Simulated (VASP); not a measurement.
A run of VASP 6.6.1:

The input INCAR:

```
PREC = Accurate
ENCUT = 520
EDIFF = 1E-6
ISMEAR = 0
SIGMA = 0.01
LREAL = Auto
LASPH = True
NELM = 100
ALGO = Normal
ISIF = 2
LWAVE = False
LCHARG = False
GGA = PE
NBANDS = 252
NELECT = 442.0
LUSENCCL = False
```

Contents of KPOINTS:

```
Automatic mesh
0
Gamma
  2 2 2
  0.5 0.5 0.5
```

The input POSCAR:

```
Zn25O24
1.0
   -3.2793907958      5.6800714764      5.2932332175
   -3.2793907959     -5.6800714763      5.2932332175
    6.5587815918     -0.0000000001      5.2932332175
Zn O
25 24
Direct
    0.3358040918      0.6660451939      0.5065900110
    0.6660451939      0.5065900110      0.3358040918
   -0.0005262721      0.8316245234      0.6705823009
    0.1673875848      0.4885153500      0.8295938412
    0.4885153500      0.8295938412      0.1673875848
    0.1721802927     -0.0034792735      0.3532877899
    0.5065900110      0.3358040918      0.6660451939
    0.8316245234      0.6705823009     -0.0005262721
    0.8295938412      0.1673875848      0.4885153500
    0.3532877899      0.1721802927     -0.0034792735
    0.6705823009     -0.0005262721      0.8316245234
   -0.0034792735      0.3532877899      0.1721802927
    0.3410335868      0.4945469728      0.1719354342
    0.6748521877      0.3350820920      0.0013587178
    0.0013587178      0.6748521877      0.3350820920
    0.1719354342      0.3410335868      0.4945469728
    0.5087449608      0.6626237282      0.8342559114
    0.1751787953      0.7959508849     -0.0122681835
    0.4945469728      0.1719354342      0.3410335868
    0.8342559114      0.5087449608      0.6626237282
    0.7959508849     -0.0122681835      0.1751787953
    0.3350820920      0.0013587178      0.6748521877
    0.6626237282      0.8342559114      0.5087449608
   -0.0122681835      0.1751787953      0.7959508849
    0.0605400822      0.0605400822      0.0605400822
    0.4576141599      0.7939367956      0.6348610278
    0.7939367956      0.6348610278      0.4576141599
    0.1236745623      0.9625205839      0.8045497680
    0.3034438485      0.6046243474      0.9568750754
    0.6046243474      0.9568750754      0.3034438485
    0.2907066429      0.1289160305      0.4686980058
    0.6348610278      0.4576141599      0.7939367956
    0.9625205839      0.8045497680      0.1236745623
    0.9568750754      0.3034438485      0.6046243474
    0.4686980058      0.2907066429      0.1289160305
    0.8045497680      0.1236745623      0.9625205839
    0.1289160305      0.4686980058      0.2907066429
    0.4567118910      0.6274466717      0.2969264835
    0.7920017313      0.4670545739      0.1280631506
    0.1280631506      0.7920017313      0.4670545739
    0.2969264835      0.4567118910      0.6274466717
    0.6247271948      0.7978985849      0.9642908735
    0.2790673027      0.9627603046      0.1231142291
    0.6274466717      0.2969264835      0.4567118910
    0.9642908735      0.6247271948      0.7978985849
    0.9627603046      0.1231142291      0.2790673027
    0.4670545739      0.1280631506      0.7920017313
    0.7978985849      0.9642908735      0.6247271948
    0.1231142291      0.2790673027      0.9627603046
```

Potentials or basis: VASP PAW PBE potentials, release 64 (Zn, O).

Run with:

```bash
$ cat potpaw_PBE.64/Zn/POTCAR potpaw_PBE.64/O/POTCAR > POTCAR
$ mpirun -np 1 vasp_std > vasp.out
```

Hardware: 1 × NVIDIA H100 80GB with 1 thread of AMD EPYC 7R13 Processor (Zen 3), with other jobs on the host.

**Question.** How long does it take, and how much memory?

**Answer.** Run time: 2.8 min on 1 × NVIDIA H100 80GB with 1 thread of AMD EPYC 7R13 Processor (Zen 3), on a shared host, peak memory 1.6 GiB. Counts: scf iterations 20, k points 2.
